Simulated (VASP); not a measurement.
# Al (Fm-3m) in VASP: single point with PBE

Aim: the single point of Al with PBE.

Program: VASP 6.6.1. These are calculated values, not measurements. Logs are shortened: lines on timing, memory, paths and dates and some standing lists are left out, and cuts for length are marked.

### Step 1. The cell of the first run

It takes space group Fm-3m (No. 225, cubic). The conventional cell has a = 4.050 Å, b = 4.050 Å, c = 4.050 Å, α = 90.00°, β = 90.00°, γ = 90.00°. Within 3.8 Å of Al (site symmetry m-3m) lie 12 Al at 2.86 Å.

### Step 2. Single point, PBE

Input file INCAR:

```
PREC = Accurate ; ENCUT = 500
EDIFF = 1E-6 ; ISMEAR = 0
SIGMA = 0.05 ; LREAL = False
LASPH = True ; NELM = 120
ALGO = Normal ; ISIF = 2
LWAVE = False ; LCHARG = False
GGA = PE ; NBANDS = 8
GGA_COMPAT = False
```

Input file KPOINTS:

```
regular mesh
0
Gamma
  14 14 14
```

Input file POSCAR:

```
Al
1.0
    0.0000000000      2.0250000000      2.0250000000
    2.0250000000      0.0000000000      2.0250000000
    2.0250000000      2.0250000000      0.0000000000
Al
1
Direct
    0.0000000000      0.0000000000      0.0000000000
```

Potentials or basis: VASP PAW PBE potentials, release 64 (Al).

Started as:

```bash
> cat potpaw_PBE.64/Al/POTCAR > POTCAR
> mpirun -np 1 vasp_std > vasp.out
```

OUTCAR:

```text
PREC = Accurate
   ENCUT = 500
   EDIFF = 1E-6
   ISMEAR = 0
   LREAL = False
   LASPH = True
   NELM = 120
   ISIF = 2
   GGA = PE

 ion  position               nearest neighbor table
   1  0.000  0.000  0.000-

  LATTYP: Found a face centered cubic cell.
 ALAT       =     4.0500000000

  Lattice vectors:

 A1 = (   0.0000000000,   2.0250000000,   2.0250000000)
 A2 = (   2.0250000000,   0.0000000000,   2.0250000000)
 A3 = (   2.0250000000,   2.0250000000,   0.0000000000)

Analysis of symmetry for initial positions (statically):
=====================================================================
 Subroutine PRICEL returns:
 Original cell was already a primitive cell.

 Routine SETGRP: Setting up the symmetry group for a
 face centered cubic supercell.

 Subroutine GETGRP returns: Found 48 space group operations
 (whereof 48 operations were pure point group operations)
 out of a pool of 48 trial point group operations.

The static configuration has the point symmetry O_h .

Analysis of symmetry for dynamics (positions and initial velocities):
=====================================================================
 Subroutine PRICEL returns:
 Original cell was already a primitive cell.

 Routine SETGRP: Setting up the symmetry group for a
 face centered cubic supercell.

 Subroutine GETGRP returns: Found 48 space group operations
 (whereof 48 operations were pure point group operations)
 out of a pool of 48 trial point group operations.

The dynamic configuration has the point symmetry O_h .

 Subroutine INISYM returns: Found 48 space group operations
 (whereof 48 operations are pure point group operations),
 and found     1 'primitive' translations

----------------------------------------------------------------------------------------

                                     Primitive cell

  volume of cell :      16.6075

  direct lattice vectors                    reciprocal lattice vectors
     0.000000000  2.025000000  2.025000000    -0.246913580  0.246913580  0.246913580
     2.025000000  0.000000000  2.025000000     0.246913580 -0.246913580  0.246913580
     2.025000000  2.025000000  0.000000000     0.246913580  0.246913580 -0.246913580

  length of vectors
     2.863782464  2.863782464  2.863782464     0.427666866  0.427666866  0.427666866

  position of ions in fractional coordinates (direct lattice)
     0.000000000  0.000000000  0.000000000

  ion indices of the primitive-cell ions
   primitive index   ion index
                 1           1

----------------------------------------------------------------------------------------

 KPOINTS: regular mesh

Automatic generation of k-mesh.
 Grid dimensions read from file:
 generate k-points for:   14   14   14

 Generating k-lattice:

  Cartesian coordinates                     Fractional coordinates (reciprocal lattice)
    -0.017636684  0.017636684  0.017636684     0.071428571  0.000000000  0.000000000
     0.017636684 -0.017636684  0.017636684     0.000000000  0.071428571  0.000000000
     0.017636684  0.017636684 -0.017636684     0.000000000  0.000000000  0.071428571

  Length of vectors
     0.030547633  0.030547633  0.030547633

  Shift w.r.t. Gamma in fractional coordinates (k-lattice)
     0.000000000  0.000000000  0.000000000

 Subroutine IBZKPT returns following result:
 ===========================================

 Found    104 irreducible k-points:

 Following reciprocal coordinates:
            Coordinates               Weight
  0.000000  0.000000  0.000000      1.000000
  0.071429  0.000000  0.000000      8.000000
  0.142857  0.000000  0.000000      8.000000
  0.214286  0.000000  0.000000      8.000000
  0.285714  0.000000  0.000000      8.000000
  0.357143  0.000000  0.000000      8.000000
[... 16 lines left out ...]
  0.214286  0.142857  0.000000     24.000000
  0.285714  0.142857  0.000000     24.000000
 [... further k-points ...]
   k-points           NKPTS =    104   k-points in BZ     NKDIM =    104   number of bands    NBANDS=      8
   number of dos      NEDOS =    301   number of ions     NIONS =      1
   total plane-waves  NPLWV =  13824
   dimension x,y,z NGX =    24 NGY =   24 NGZ =   24
   dimension x,y,z NGXF=    48 NGYF=   48 NGZF=   48
   ions per type =               1
   NGX,Y,Z   is equivalent  to a cutoff of  13.93, 13.93, 13.93 a.u.
   NGXF,Y,Z  is equivalent  to a cutoff of  27.86, 27.86, 27.86 a.u.
 SYSTEM =  unknown system
   PREC   = accura    normal or accurate (medium, high low for compatibility)
   ISTART =      0    job   : 0-new  1-cont  2-samecut
   ICHARG =      2    charge: 1-file 2-atom 10-const
   ISPIN  =      1    spin polarized calculation?
   LNONCOLLINEAR =      F non collinear calculations
   LSORBIT =      F    spin-orbit coupling
   LASPH  =      T    aspherical Exc in radial PAW
   ENCUT  =  500.0 eV  36.75 Ry    6.06 a.u.   5.22  5.22  5.22*2*pi/ulx,y,z
   NELM   =    120;   NELMIN=  2; NELMDL= -5     # of ELM steps
   EDIFF  = 0.1E-05   stopping-criterion for ELM
   LREAL  =      F    real-space projection
   EDIFFG = 0.1E-04   stopping-criterion for IOM
   NSW    =      0    number of steps for IOM
   IBRION =     -1    ionic relax: 0-MD 1-quasi-New 2-CG
   NFREE  =      0    steps in history (QN), initial steepest desc. (CG)
   ISIF   =      2    stress and relaxation
   ISYM   =      2    0-nonsym 1-usesym 2-fastsym
   POTIM  = 0.5000    time-step for ionic-motion
   TEBEG  =    0.0;   TEEND  =   0.0 temperature during run
   PSTRESS=    0.0 pullay stress
   NELECT =       3.0000    total number of electrons
   NUPDOWN=      -1.0000    fix difference up-down
   EMIN   =  10.00;   EMAX   =-10.00  energy-range for DOS
   EFERMI =   0.00;   METHOD = LEGACY
   ISMEAR =     0;   SIGMA  =   0.05  broadening in eV -4-tet -1-fermi 0-gaus
   EFERMI_NEDOS =   21; number of points for ismear=-14 and -15
   IALGO  =     38    algorithm
   IMIX   =      4    mixing-type and parameters
     AMIX     =   0.40;   BMIX     =  1.00
     AMIX_MAG =   1.60;   BMIX_MAG =  1.00
  volume/ion in A,a.u.               =      16.61       112.07
  Fermi-wavevector in a.u.,A,eV,Ry     =   0.925437  1.748822 11.652489  0.856434
  Thomas-Fermi vector in A             =   2.051291
   LORBIT       =      0    0 simple, 1 ext, 2 COOP (PROOUT), +10 PAW based schemes
   GGA     = PE    functional components
   LHFCALC =     F    Hartree Fock is set to
   AEXX    =    0.0000 exact exchange contribution
   IVDW    =     0    specifies the selected vdW correction
   LEPSILON=     F    determine dielectric tensor
   LRPA    =     F    only Hartree local field effects (RPA)
 non-spin polarized calculation
 Gauss-broadening in eV      SIGMA  =   0.05
  energy-cutoff  :      500.00
  volume of cell :       16.61
 maximum number of plane-waves:       444
 NGX is ok and might be reduce to    24

 number of electron       3.0000000 magnetization

 Free energy of the ion-electron system (eV)
  ---------------------------------------------------
  ext. energy  EPLUGINS =         0.00000000
  ---------------------------------------------------
  free energy    TOTEN  =        -3.73813275 eV

  energy without entropy =       -3.73765011  energy(sigma->0) =       -3.73789143

 E-fermi :   7.9039     XC(G=0): -10.1737

 val. band max:        7.8987330659   @ k =  -0.3571   0.4286   0.2143
 cond. band min:       7.9460958943   @ k =   0.5000   0.2857   0.0000
 fundamental gap:      0.0473628284
 Fermi energy:         7.9039060232

 k-point     1 :       0.0000    0.0000    0.0000
  band No.  band energies     occupation
      1      -3.1576      2.00000
      2      20.5152      0.00000
      3      20.5152      0.00000
      4      20.5152      0.00000
      5      21.9572      0.00000
      6      21.9572      0.00000
      7      21.9572      0.00000
      8      24.3507      0.00000

 k-point     2 :       0.0714    0.0000    0.0000
  band No.  band energies     occupation
      1      -3.0195      2.00000
      2      18.3735      0.00000
      3      20.0496      0.00000
      4      20.0496      0.00000
      5      22.6143      0.00000
      6      22.6352      0.00000
      7      22.6352      0.00000
      8      25.7385      0.00000

 k-point     3 :       0.1429    0.0000    0.0000
  band No.  band energies     occupation
      1      -2.6061      2.00000
      2      15.4974      0.00000
      3      19.4128      0.00000
      4      19.4128      0.00000
      5      22.5309      0.00000
      6      23.7574      0.00000
      7      23.7574      0.00000
      8      25.2664      0.00000

 k-point     4 :       0.2143    0.0000    0.0000
  band No.  band energies     occupation
      1      -1.9196      2.00000
      2      12.6970      0.00000
      3      18.9458      0.00000
      4      18.9458      0.00000
      5      22.3073      0.00000
      6      23.2653      0.00000
      7      23.2653      0.00000
      8      25.8916      0.00000

 k-point     5 :       0.2857    0.0000    0.0000
  band No.  band energies     occupation
      1      -0.9641      2.00000
      2      10.0667      0.00000
      3      18.6948      0.00000
      4      18.6948      0.00000
      5      22.0037      0.00000
      6      22.0037      0.00000
      7      22.1838      0.00000
      8      25.9867      0.00000

 k-point     6 :       0.3571    0.0000    0.0000
  band No.  band energies     occupation
      1       0.2553      2.00000
      2       7.6405      2.00000
      3      18.6704      0.00000
      4      18.6704      0.00000
      5      20.8898      0.00000
      6      20.8898      0.00000
      7      22.2486      0.00000
      8      24.8237      0.00000

 k-point     7 :       0.4286    0.0000    0.0000
  band No.  band energies     occupation
      1       1.7317      2.00000
      2       5.4368      2.00000
      3      18.8763      0.00000
      4      18.8763      0.00000
      5      19.9908      0.00000
      6      19.9908      0.00000
      7      22.5392      0.00000
      8      23.8416      0.00000

 k-point     8 :       0.5000    0.0000    0.0000
  band No.  band energies     occupation
      1       3.3652      2.00000
      2       3.5606      2.00000
      3      19.2717      0.00000
      4      19.2717      0.00000
      5      19.3633      0.00000
      6      19.3633      0.00000
      7      23.0180      0.00000
      8      23.1276      0.00000

 k-point     9 :       0.0714    0.0714    0.0000
  band No.  band energies     occupation
      1      -2.9735      2.00000
      2      19.0842      0.00000
      3      19.0842      0.00000
      4      19.3877      0.00000
      5      21.5271      0.00000
      6      23.6566      0.00000
      7      23.6566      0.00000
      8      25.2080      0.00000

 k-point    10 :       0.1429    0.0714    0.0000
  band No.  band energies     occupation
      1      -2.6520      2.00000
      2      16.5107      0.00000
      3      18.2968      0.00000
      4      19.4629      0.00000
      5      21.8057      0.00000
      6      23.5214      0.00000
      7      24.0484      0.00000
      8      24.8623      0.00000
[... 78 lines left out ...]
 k-point    18 :      -0.2857    0.0714    0.0000
  band No.  band energies     occupation
      1      -0.4661      2.00000
      2       9.3399      0.00000
      3      16.4298      0.00000
      4      20.1047      0.00000
      5      20.3936      0.00000
      6      21.8889      0.00000
      7      23.1001      0.00000
      8      26.7746      0.00000

 k-point    19 :      -0.2143    0.0714    0.0000
  band No.  band energies     occupation
      1      -1.5093      2.00000
      2      11.8916      0.00000
      3      16.6278      0.00000
      4      20.3760      0.00000
      5      21.5397      0.00000
      6      23.0270      0.00000
      7      23.2592      0.00000
      8      25.0958      0.00000

 k-point    20 :      -0.1429    0.0714    0.0000
  band No.  band energies     occupation
      1      -2.2853      2.00000
      2      14.6007      0.00000
      3      17.0798      0.00000
      4      20.7177      0.00000
      5      22.6549      0.00000
      6      23.2176      0.00000
      7      23.8107      0.00000
      8      24.4792      0.00000

 k-point    21 :      -0.0714    0.0714    0.0000
  band No.  band energies     occupation
      1      -2.7897      2.00000
      2      17.1668      0.00000
      3      17.9902      0.00000
      4      20.8732      0.00000
      5      22.1743      0.00000
      6      23.1048      0.00000
      7      23.9031      0.00000
      8      24.9299      0.00000

 k-point    22 :       0.1429    0.1429    0.0000
  band No.  band energies     occupation
      1      -2.4227      2.00000
      2      17.4056      0.00000
      3      17.4056      0.00000
      4      17.6308      0.00000
      5      20.5311      0.00000
      6      21.5914      0.00000
      7      26.0975      0.00000
      8      26.0975      0.00000

 k-point    23 :       0.2143    0.1429    0.0000
  band No.  band energies     occupation
      1      -1.9196      2.00000
      2      14.8729      0.00000
      3      16.7467      0.00000
      4      17.9878      0.00000
      5      19.7893      0.00000
      6      20.7792      0.00000
      7      26.6040      0.00000
      8      26.9115      0.00000

 k-point    24 :       0.2857    0.1429    0.0000
  band No.  band energies     occupation
      1      -1.1457      2.00000
      2      12.1992      0.00000
      3      16.3220      0.00000
      4      17.8628      0.00000
      5      18.2634      0.00000
      6      22.1292      0.00000
      7      26.0416      0.00000
      8      26.6039      0.00000

 [... further k-points ...]

------------------------ aborting loop because EDIFF is reached ----------------------------------------

  FORCE on cell =-STRESS in cart. coord.  units (eV):
  Direction    XX          YY          ZZ          XY          YZ          ZX
  --------------------------------------------------------------------------------------
  -------------------------------------------------------------------------------------
  Total       -0.0845710     -0.0845710     -0.0845710      0.0000000     -0.0000000     -0.0000000
  in kB       -8.1588108     -8.1588108     -8.1588108      0.0000000     -0.0000000     -0.0000000
  external PRESSURE =      -8.1588108 kB  Pullay stress =       0.0000000 kB

 VOLUME and BASIS-vectors are now :
 -----------------------------------------------------------------------------
  energy-cutoff  :      500.00
  volume of cell :       16.61
      direct lattice vectors                 reciprocal lattice vectors
     0.000000000  2.025000000  2.025000000    -0.246913580  0.246913580  0.246913580
     2.025000000  0.000000000  2.025000000     0.246913580 -0.246913580  0.246913580
     2.025000000  2.025000000  0.000000000     0.246913580  0.246913580 -0.246913580

 POSITION                                       TOTAL-FORCE (eV/Angst)
 -----------------------------------------------------------------------------------
      0.00000      0.00000      0.00000         0.000000      0.000000     -0.000000
 -----------------------------------------------------------------------------------
    total drift:                               -0.000000      0.000000      0.000000

  FREE ENERGIE OF THE ION-ELECTRON SYSTEM (eV)
  ---------------------------------------------------
  free  energy   TOTEN  =        -3.7381327508 eV

  energy  without entropy=       -3.7376501052  energy(sigma->0) =       -3.73789143
```

Wall time 5.5 s (1 thread of Intel Xeon 8481C, shared host); peak memory 0.13 GiB.

What came out:

- Free energy: -3.7381 eV
- Pressure: -0.8 GPa
- Band gap on the k mesh: zero (an odd number of electrons rules out a gap without spin polarisation)

The gap in the log of VASP goes by the Fermi energy; the results here count the filled bands.